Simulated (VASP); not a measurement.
# InSe: single point with LDA

InSe:

```
CELL_PARAMETERS angstrom
5.70745 -2.01271 0.00000
5.70745 2.01271 0.00000
-1.68806 0.00000 4.67395
ATOMIC_POSITIONS crystal
In 0.88820 0.88820 0.04684
In 0.11180 0.11180 0.95316
Se 0.66093 0.66093 0.66896
Se 0.33907 0.33907 0.33104
```

```
Program             : VASP 6.6.1
Task                : single point
Functional          : LDA
Potentials or basis : VASP PAW LDA potentials, release 64 (In_d, Se)
Cutoff              : 520 eV
k mesh              : 7 × 7 × 6
Occupations         : fermi-dirac, width 0.05 eV
Spin                : no spin polarisation
```

| Item | Value |
| --- | --- |
| Pressure | 0.6 GPa |
| Largest force | 0.436 eV/Å |
| Band gap on the k mesh | 1.11 eV (least direct gap 1.27 eV) |

Forces in eV/Å, atoms in the order of the input:
```
In   0.226  0.000 -0.055
In  -0.226  0.000  0.055
Se   0.031  0.000 -0.435
Se  -0.031  0.000  0.435
```

Stress tensor (GPa, compression positive):
```
0.46 0.00 0.16
0.00 0.83 0.00
0.16 0.00 0.47
```

Levels at points of the mesh, in eV from the valence-band top:
```tsv
k point	band 17	band 18	band 19	band 20	band 21	band 22
(0.00, 0.00, 0.00)	-2.11	-1.48	-1.20	2.76	3.02	3.62
(0.00, 0.00, 0.50)	-1.58	-1.11	-0.39	1.11	2.07	3.64
```

It took 6.8 min on 1 thread of Oxide Virtual Turin-like Processor, with other jobs on the host, peak memory 0.35 GiB.

Caveat: spin-orbit coupling is left out, which moves the levels of the heavy elements. A k mesh can miss the band edges.
